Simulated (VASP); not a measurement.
Write the native input for VASP 6.6.1 that does the following.

```
Task                   : single point
Functional             : PBE
Potentials or basis    : VASP PAW PBE potentials, release 64 (Ba_sv, H)
Cutoff                 : 500 eV
k mesh                 : 15 × 15 × 14
Occupations            : methfessel-paxton, width 0.2 eV
Spin                   : no spin polarisation
Dipole correction      : no
Further INCAR settings : ALGO = Normal; EDIFF = 1e-06; NBANDS = 13
```

The structure of BaH2 lies in POSCAR:

```
BaH2
1.0
    3.2760858799      0.0000000000      0.0000000000
   -1.6380429399      2.8371735969      0.0000000000
    0.0000000000      0.0000000000      2.9739766234
Ba H
1 2
Direct
    0.0000000000      0.0000000000      0.0000000000
    0.3333333333      0.6666666667      0.5000000000
    0.6666666667      0.3333333333      0.5000000000
```

One way to write it, as run:

INCAR

```
SYSTEM = BaH2
  ALGO = Normal
  EDIFF = 1E-6
  ENCUT = 500
  GGA = PE
  GGA_COMPAT = .False.
  ISIF = 2
  ISMEAR = 1
  LASPH = .True.
  LCHARG = .False.
  LREAL = .False.
  LWAVE = .False.
  NBANDS = 13
  NELM = 120
  PREC = Accurate
  SIGMA = 0.2
```

KPOINTS

```
k-points
0
Gamma
  15 15 14
  0 0 0
```

Potentials or basis: VASP PAW PBE potentials, release 64 (Ba_sv, H).

The run is started by

```bash
$ cat potpaw_PBE.64/Ba_sv/POTCAR potpaw_PBE.64/H/POTCAR > POTCAR
$ mpirun -np 1 vasp_std > vasp.out
```

Results of the run:

```
Pressure               : 53.8 GPa
Band gap on the k mesh : zero (bands 6 and 7 overlap by 2.04 eV)
```

Caveat: the cell stands under pressure; spin-orbit coupling is left out, which moves the levels of the heavy elements.

Wall time 35 s on 1 thread of Intel Xeon 8481C, on a shared host, peak memory 0.2 GiB.
